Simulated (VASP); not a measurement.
# Al3Cu2 (P1) in VASP: notebook

The runs below take Al3Cu2 through single point, with r2SCAN.

Program: VASP 6.6.1. These are calculated values, not measurements. Logs are shortened: lines on timing, memory, paths and dates and some standing lists are left out, and cuts for length are marked.

### 1 The cell of the first run

The typed cell holds 5 atoms: a = 4.047 Å, b = 4.025 Å, c = 4.981 Å, α = 90.34°, β = 89.44°, γ = 119.97°.

### 2 Single point, r2SCAN

POSCAR reads:

```
Al3Cu2
1.0
    4.0472680556      0.0074024528      0.0200421321
   -2.0172233156      3.4831102312     -0.0120505430
    0.0244543287     -0.0028593368      4.9807017204
Al Cu
3 2
Direct
   -0.0008572511     -0.0022964813     -0.0037870460
    0.3239394096      0.6152035583      0.3246428018
    0.6361111384      0.3216370404      0.6524015193
    0.2936928577      0.6558659016      0.8549848793
    0.6488481480      0.2910866889      0.1295631523
```

INCAR.step1 reads:

```
SYSTEM = Al3Cu2
  ALGO = Normal
  EDIFF = 1E-4
  ENCUT = 520
  GGA = PE
  ISMEAR = 0
  LASPH = .True.
  LCHARG = .False.
  LREAL = .False.
  LWAVE = .True.
  NBANDS = 24
  NELM = 100
  PREC = Accurate
  SIGMA = 0.1
```

INCAR.step2 reads:

```
SYSTEM = Al3Cu2
  ALGO = Normal
  EDIFF = 1E-6
  ENCUT = 520
  ISIF = 2
  ISMEAR = 0
  ISTART = 1
  LASPH = .True.
  LCHARG = .False.
  LMIXTAU = .True.
  LREAL = .False.
  LWAVE = .False.
  METAGGA = R2SCAN
  NBANDS = 24
  NELM = 100
  PREC = Accurate
  SIGMA = 0.1
```

KPOINTS reads:

```
k-points
0
Gamma
  1 1 1
  0 0 0
```

Potentials or basis: VASP PAW PBE potentials, release 64 (Al, Cu).

Started as:

```bash
$ cat potpaw_PBE.64/Al/POTCAR potpaw_PBE.64/Cu/POTCAR > POTCAR
$ cp INCAR.step1 INCAR
$ mpirun -np 1 vasp_gam > vasp.out
$ cp INCAR.step2 INCAR
$ mpirun -np 1 vasp_gam > vasp.out
```

OUTCAR:

```text
SYSTEM = Al3Cu2
   EDIFF = 1E-6
   ENCUT = 520
   ISIF = 2
   ISMEAR = 0
   ISTART = 1
   LASPH = .True.
   LREAL = .False.
   METAGGA = R2SCAN
   NELM = 100
   PREC = Accurate

 ion  position               nearest neighbor table
   1  0.999  0.998  0.996-   4 2.33   5 2.34   5 2.38   4 2.41   5 2.55   4 2.58   2 2.70   3 2.80
                             2 2.87   3 2.91   3 2.96   2 2.98
   2  0.324  0.615  0.325-   4 2.35   5 2.46   5 2.55   5 2.57   4 2.65   3 2.69   1 2.70   1 2.87
                             3 2.91   3 2.96   1 2.98
   3  0.636  0.322  0.652-   5 2.38   4 2.52   4 2.53   4 2.56   5 2.61   2 2.69   1 2.80   2 2.91
                             1 2.91   2 2.96   1 2.96
   4  0.294  0.656  0.855-   1 2.33   2 2.35   1 2.41   3 2.52   3 2.53   3 2.56   1 2.58   5 2.61
                             5 2.64   2 2.65
   5  0.649  0.291  0.130-   1 2.34   1 2.38   3 2.38   2 2.46   2 2.55   1 2.55   2 2.57   4 2.61
                             3 2.61   4 2.64

  LATTYP: Found a triclinic cell.
 ALAT       =     4.0379232669
 B/A-ratio  =     2.1220390955
 C/A-ratio  =     0.9968231224
 COS(alpha) =     0.0012554090
 COS(beta)  =     0.4960732000
 COS(gamma) =     0.7071636715

  Lattice vectors:

 A1 = (   2.0300447400,   3.4905126840,   0.0079915891)
 A2 = (   6.0528584669,   3.5007744736,  -4.9526679992)
 A3 = (  -2.0172233156,   3.4831102312,  -0.0120505430)

Analysis of symmetry for initial positions (statically):
=====================================================================
 Subroutine PRICEL returns:
 Original cell was already a primitive cell.

 Routine SETGRP: Setting up the symmetry group for a
 triclinic supercell.

 Subroutine GETGRP returns: Found  1 space group operations
 (whereof  1 operations were pure point group operations)
 out of a pool of  2 trial point group operations.

The static configuration has the point symmetry C_1 .

Analysis of symmetry for dynamics (positions and initial velocities):
=====================================================================
 Subroutine PRICEL returns:
 Original cell was already a primitive cell.

 Routine SETGRP: Setting up the symmetry group for a
 triclinic supercell.

 Subroutine GETGRP returns: Found  1 space group operations
 (whereof  1 operations were pure point group operations)
 out of a pool of  2 trial point group operations.

The dynamic configuration has the point symmetry C_1 .

 Subroutine INISYM returns: Found  1 space group operations
 (whereof  1 operations are pure point group operations),
[... 79 lines left out ...]
   LREAL  =      F    real-space projection
   EDIFFG = 0.1E-04   stopping-criterion for IOM
   NSW    =      0    number of steps for IOM
   IBRION =     -1    ionic relax: 0-MD 1-quasi-New 2-CG
   NFREE  =      0    steps in history (QN), initial steepest desc. (CG)
   ISIF   =      2    stress and relaxation
   ISYM   =      2    0-nonsym 1-usesym 2-fastsym
   POTIM  = 0.5000    time-step for ionic-motion
   TEBEG  =    0.0;   TEEND  =   0.0 temperature during run
   PSTRESS=    0.0 pullay stress
   NELECT =      31.0000    total number of electrons
   NUPDOWN=      -1.0000    fix difference up-down
   EMIN   =  10.00;   EMAX   =-10.00  energy-range for DOS
   EFERMI =   0.00;   METHOD = LEGACY
   ISMEAR =     0;   SIGMA  =   0.10  broadening in eV -4-tet -1-fermi 0-gaus
   EFERMI_NEDOS =   21; number of points for ismear=-14 and -15
   IALGO  =     38    algorithm
   IMIX   =      4    mixing-type and parameters
     AMIX     =   0.40;   BMIX     =  1.00
     AMIX_MAG =   1.60;   BMIX_MAG =  1.00
  volume/ion in A,a.u.               =      14.06        94.86
  Fermi-wavevector in a.u.,A,eV,Ry     =   1.246156  2.354894 21.128557  1.552905
  Thomas-Fermi vector in A             =   2.380346
   LORBIT       =      0    0 simple, 1 ext, 2 COOP (PROOUT), +10 PAW based schemes
   METAGGA = R2SCAN    functional components
   LHFCALC =     F    Hartree Fock is set to
   AEXX    =    0.0000 exact exchange contribution
   IVDW    =     0    specifies the selected vdW correction
   LEPSILON=     F    determine dielectric tensor
   LRPA    =     F    only Hartree local field effects (RPA)
 non-spin polarized calculation
 Gauss-broadening in eV      SIGMA  =   0.10
  energy-cutoff  :      520.00
  volume of cell :       70.29
 maximum number of plane-waves:       937
 NGX is ok and might be reduce to    30

 number of electron      30.9999985 magnetization

 Free energy of the ion-electron system (eV)
  ---------------------------------------------------
  ext. energy  EPLUGINS =         0.00000000
  ---------------------------------------------------
  free energy    TOTEN  =       -31.37984025 eV

  energy without entropy =      -31.32342048  energy(sigma->0) =      -31.35163037

 E-fermi :   9.9508     XC(G=0): -11.7609

 val. band max:        8.6422366924   @ k =   0.0000   0.0000   0.0000
 cond. band min:       9.9508238793   @ k =   0.0000   0.0000   0.0000
 fundamental gap:      1.3085871868
 Fermi energy:         9.9508236728

 k-point     1 :       0.0000    0.0000    0.0000
  band No.  band energies     occupation
      1      -3.3865      2.00000
      2       1.7734      2.00000
      3       2.5514      2.00000
      4       2.7829      2.00000
      5       2.7902      2.00000
      6       3.2121      2.00000
[... 16 lines left out ...]
     23      14.9202      0.00000
     24      15.0109      0.00000

------------------------ aborting loop because EDIFF is reached ----------------------------------------

  FORCE on cell =-STRESS in cart. coord.  units (eV):
  Direction    XX          YY          ZZ          XY          YZ          ZX
  --------------------------------------------------------------------------------------
  -------------------------------------------------------------------------------------
  Total       12.1520915      9.0101238      0.5669439     -2.9621797      0.1305010     -0.2807736
  in kB      277.0083212    205.3868066     12.9235515    -67.5232270      2.9747844     -6.4002661
  external PRESSURE =     165.1062264 kB  Pullay stress =       0.0000000 kB

 VOLUME and BASIS-vectors are now :
 -----------------------------------------------------------------------------
  energy-cutoff  :      520.00
  volume of cell :       70.29
      direct lattice vectors                 reciprocal lattice vectors
     4.047268056  0.007402453  0.020042132     0.246824401  0.142943028 -0.001129801
    -2.017223316  3.483110231 -0.012050543    -0.000525378  0.286796037  0.000167224
     0.024454329 -0.002859337  4.980701720    -0.000994482  0.000118691  0.200779873

 POSITION                                       TOTAL-FORCE (eV/Angst)
 -----------------------------------------------------------------------------------
      2.05557      3.47966      4.96984        -0.119288     -0.118243     -0.132118
      0.07801      2.14429      1.61603        -1.552668      1.008359      1.369755
      1.94165      1.12314      3.25829         1.007958     -0.866159     -1.126963
     -0.11347      2.28418      4.25641        -0.723249      0.458202     -1.310645
      2.04204      1.01832      0.65481         1.387248     -0.482159      1.199972
 -----------------------------------------------------------------------------------
    total drift:                               -0.001386     -0.000925     -0.004321

  FREE ENERGIE OF THE ION-ELECTRON SYSTEM (eV)
  ---------------------------------------------------
  free  energy   TOTEN  =       -31.3798402498 eV

  energy  without entropy=      -31.3234204810  energy(sigma->0) =      -31.35163037
```

OUTCAR.step1:

```text
SYSTEM = Al3Cu2
   EDIFF = 1E-4
   ENCUT = 520
   GGA = PE
   ISMEAR = 0
[... 244 lines left out ...]
      0.07801      2.14429      1.61603        -1.438870      0.944589      1.505276
      1.94165      1.12314      3.25829         0.914941     -0.809642     -1.254646
     -0.11347      2.28418      4.25641        -0.629473      0.418962     -1.363673
      2.04204      1.01832      0.65481         1.280574     -0.444645      1.232044
 -----------------------------------------------------------------------------------
    total drift:                               -0.001414     -0.000172     -0.000469

  FREE ENERGIE OF THE ION-ELECTRON SYSTEM (eV)
  ---------------------------------------------------
  free  energy   TOTEN  =        -8.1202391789 eV

  energy  without entropy=       -8.0562408106  energy(sigma->0) =       -8.08823999
```

OSZICAR.step1:

```text
N       E                     dE             d eps       ncg     rms          rms(c)
DAV:   1     0.254852675636E+03    0.25485E+03   -0.14976E+04    48   0.164E+03
DAV:   2     0.540586456096E+01   -0.24945E+03   -0.22470E+03    56   0.319E+02
DAV:   3    -0.122801900359E+02   -0.17686E+02   -0.16400E+02    72   0.108E+02
DAV:   4    -0.127708301250E+02   -0.49064E+00   -0.48657E+00    64   0.169E+01
DAV:   5    -0.127996715468E+02   -0.28841E-01   -0.28833E-01    72   0.376E+00    0.198E+01
DAV:   6    -0.141612763002E+02   -0.13616E+01   -0.89834E+01    56   0.245E+02    0.150E+01
DAV:   7    -0.823241256059E+01    0.59289E+01   -0.25441E+01    64   0.970E+01    0.246E+00
DAV:   8    -0.830514257771E+01   -0.72730E-01   -0.36152E+00    80   0.338E+01    0.351E+00
DAV:   9    -0.812169243347E+01    0.18345E+00   -0.88401E-01    72   0.237E+01    0.660E-01
DAV:  10    -0.812079343754E+01    0.89900E-03   -0.53650E-02    80   0.983E+00    0.404E-01
DAV:  11    -0.812187221193E+01   -0.10788E-02   -0.13426E-02    88   0.407E+00    0.310E-01
DAV:  12    -0.812037961226E+01    0.14926E-02   -0.33371E-03    80   0.146E+00    0.988E-02
DAV:  13    -0.812024884603E+01    0.13077E-03   -0.66847E-04    56   0.625E-01    0.272E-02
DAV:  14    -0.812023917886E+01    0.96672E-05   -0.52137E-05    40   0.157E-01
   1 F= -.81202392E+01 E0= -.80882400E+01  d E =-.639984E-01
```

It took 16 s on 1 thread of AMD EPYC 9R45 (Zen 5), shared host; peak memory 0.15 GiB.

What came out:

| Property | Result |
| --- | --- |
| Free energy | -31.3798 eV |
| Pressure | 16.5 GPa |
| Largest force | 2.303 eV/Å |
| Band gap on the k mesh | zero (an odd number of electrons rules out a gap without spin polarisation) |

Forces in eV/Å, atoms in the order of the input:
```
Al  -0.119 -0.118 -0.132
Al  -1.553  1.008  1.370
Al   1.008 -0.866 -1.127
Cu  -0.723  0.458 -1.311
Cu   1.387 -0.482  1.200
```

Levels at points of the mesh, in eV from the Fermi level:
```tsv
k point	band 14	band 15	band 16	band 17	band 18	band 19
(0.00, 0.00, 0.00)	-1.43	-1.31	0.00	0.33	2.10	2.26
```

Caveat: the k points lie up to 1.80 Å⁻¹ apart, too coarse for converged energies and pressures of a metal; the PAW data sets were made with another functional, which shifts forces and pressure a little.

### 3 Single point, r2SCAN

POSCAR is that of step 2.

INCAR.step1 reads:

```
SYSTEM = Al3Cu2
  PREC = Accurate
  ENCUT = 520
  ISMEAR = 0
  SIGMA = 0.1
  LREAL = .False.
  LASPH = .True.
  NELM = 60
  NBANDS = 24
  GGA = PE
  ALGO = Normal
  EDIFF = 1E-4
  LWAVE = .True.
  LCHARG = .False.
```

INCAR.step2 reads:

```
SYSTEM = Al3Cu2
  PREC = Accurate
  ENCUT = 520
  EDIFF = 1E-7
  ISMEAR = 0
  SIGMA = 0.1
  LREAL = .False.
  LASPH = .True.
  NELM = 60
  ALGO = Normal
  ISIF = 2
  LWAVE = .False.
  LCHARG = .True.
  METAGGA = R2SCAN
  LMIXTAU = .True.
  LELF = .True.
  LVHAR = .True.
  NBANDS = 24
  ISTART = 1
```

KPOINTS reads:

```
regular mesh
0
Gamma
  2 2 2
  0 0 0
```

Potentials or basis: VASP PAW PBE potentials, release 64 (Al, Cu).

Started as:

```bash
$ cat potpaw_PBE.64/Al/POTCAR potpaw_PBE.64/Cu/POTCAR > POTCAR
$ cp INCAR.step1 INCAR
$ mpirun -np 1 vasp_std > vasp.out
$ cp INCAR.step2 INCAR
$ mpirun -np 1 vasp_std > vasp.out
```

Run time: 46 s. Hardware: 1 thread of AMD EPYC 9R45 (Zen 5), shared host; peak memory 0.16 GiB.

It converged, with:

```
Free energy            : -40.7972 eV
Pressure               : 12.3 GPa
Largest force          : 1.720 eV/Å
Band gap on the k mesh : zero (an odd number of electrons rules out a gap without spin polarisation)
```

Forces in eV/Å, atoms in the order of the input:
```
Al  -0.545 -0.836 -0.128
Al  -0.528  0.488  1.562
Al   0.314 -0.118 -1.201
Cu   0.509  0.070 -1.453
Cu   0.251  0.396  1.219
```

Stress tensor (GPa, compression positive):
```
12.85 -5.23 -0.35
-5.23  4.41  2.25
-0.35  2.25 19.63
```

Levels at points of the mesh, in eV from the Fermi level:
```tsv
k point	band 12	band 13	band 14	band 15	band 16	band 17	band 18	band 19	band 20	band 21
(0.00, 0.00, 0.00)	-4.00	-3.95	-0.32	-0.23	1.19	1.41	3.03	3.40	5.57	5.86
(0.50, 0.00, 0.00)	-4.61	-3.49	-3.34	-2.75	-0.70	-0.05	0.29	3.37	3.95	5.26
(0.00, 0.50, 0.00)	-4.62	-3.52	-3.35	-2.77	-0.71	-0.02	0.29	3.26	3.84	5.12
(0.50, 0.50, 0.00)	-4.59	-3.41	-3.10	-2.83	-0.98	-0.09	0.43	3.22	4.04	5.22
(0.00, 0.00, 0.50)	-4.65	0.75	0.95	1.13	1.87	2.01	2.39	2.48	2.57	3.37
(0.50, 0.00, 0.50)	-4.69	-4.48	-3.78	-2.33	-0.05	1.08	1.19	5.04	5.33	6.21
(0.00, 0.50, 0.50)	-4.71	-4.46	-3.77	-2.40	-0.13	0.95	1.07	5.16	5.30	6.21
(0.50, 0.50, 0.50)	-4.73	-4.68	-3.81	-2.36	0.13	0.92	1.09	5.00	5.70	5.86
```

Caveat: the k points lie up to 0.90 Å⁻¹ apart, too coarse for converged energies and pressures of a metal; the PAW data sets were made with another functional, which shifts forces and pressure a little.

### 4 Single point, r2SCAN

POSCAR is that of step 3.

INCAR.step1 reads:

```
  PREC = Accurate
  ENCUT = 520
  ISMEAR = 0
  SIGMA = 0.1
  LREAL = F
  LASPH = T
  NELM = 100
  NBANDS = 24
  GGA = PE
  ALGO = Normal
  EDIFF = 1E-4
  LWAVE = T
  LCHARG = F
```

INCAR.step2 reads:

```
  PREC = Accurate
  ENCUT = 520
  EDIFF = 1E-7
  ISMEAR = 0
  SIGMA = 0.1
  LREAL = F
  LASPH = T
  NELM = 100
  ALGO = Normal
  ISIF = 2
  LWAVE = F
  LCHARG = F
  METAGGA = R2SCAN
  LMIXTAU = T
  NBANDS = 24
  ISTART = 1
```

KPOINTS reads:

```
regular mesh
0
Gamma
  4 4 2
```

Started as:

```bash
$ cat potpaw_PBE.64/Al/POTCAR potpaw_PBE.64/Cu/POTCAR > POTCAR
$ cp INCAR.step1 INCAR
$ mpirun -np 1 vasp_std > vasp.out
$ cp INCAR.step2 INCAR
$ mpirun -np 1 vasp_std > vasp.out
```

Wall time 88 s (1 thread of AMD EPYC 9R45 (Zen 5), shared host); peak memory 0.17 GiB.

The run converged. Its results:

```yaml
Free_energy: -42.3909 eV
Pressure: 8.2 GPa
Largest_force: 1.587 eV/Å
Band_gap_on_the_k_mesh: zero (an odd number of electrons rules out a gap without spin polarisation)
```

Forces on the atoms (eV/Å):
```
Al  -0.563 -0.909 -0.155
Al  -0.506  0.518  1.413
Al   0.304 -0.105 -1.012
Cu   0.667  0.026 -1.411
Cu   0.099  0.471  1.165
```

Stress tensor (GPa, compression positive):
```
10.09 -3.56 -0.09
-3.56  6.44  0.57
-0.09  0.57  7.99
```

Levels at points of the mesh, in eV from the Fermi level:
```tsv
k point	band 14	band 15	band 16	band 17	band 18	band 19
(0.00, 0.00, 0.00)	-0.38	-0.28	1.18	1.40	2.94	3.35
(0.50, 0.00, 0.00)	-3.39	-2.84	-0.74	-0.10	0.24	3.32
(0.00, 0.50, 0.00)	-3.42	-2.86	-0.75	-0.06	0.23	3.21
(0.50, 0.50, 0.00)	-3.18	-2.92	-1.02	-0.14	0.40	3.17
(0.00, 0.00, 0.50)	0.93	1.09	1.80	1.95	2.32	2.41
(0.50, 0.00, 0.50)	-3.79	-2.34	-0.13	0.97	1.17	4.96
(0.00, 0.50, 0.50)	-3.78	-2.41	-0.21	0.85	1.05	5.08
(0.50, 0.50, 0.50)	-3.83	-2.38	0.03	0.84	1.09	4.93
```

Caveat: the k points lie up to 0.63 Å⁻¹ apart, too coarse for converged energies and pressures of a metal; the PAW data sets were made with another functional, which shifts forces and pressure a little.

### 5 Overview

| k mesh | gap on the mesh (eV) | pressure (GPa) | largest force (eV/Å) |
| --- | --- | --- | --- |
| 1 × 1 × 1 | none | 16.5 | 2.30 |
| 2 × 2 × 2 | none | 12.3 | 1.72 |
| 4 × 4 × 2 | none | 8.2 | 1.59 |

Alike in all rows: task single point; level r2SCAN; potentials or basis VASP PAW PBE potentials, release 64 (Al, Cu); no spin polarisation; cell as given; cutoff (eV) 520; smearing gaussian 0.1 eV.

Caveats: all runs use coarse meshes; the PAW data sets were made with another functional, which shifts forces and pressure a little.

Total energies depend on the potentials used, so only differences within one code and one set of settings carry meaning.

The gap in the log of VASP goes by the Fermi energy; the results here count the filled bands.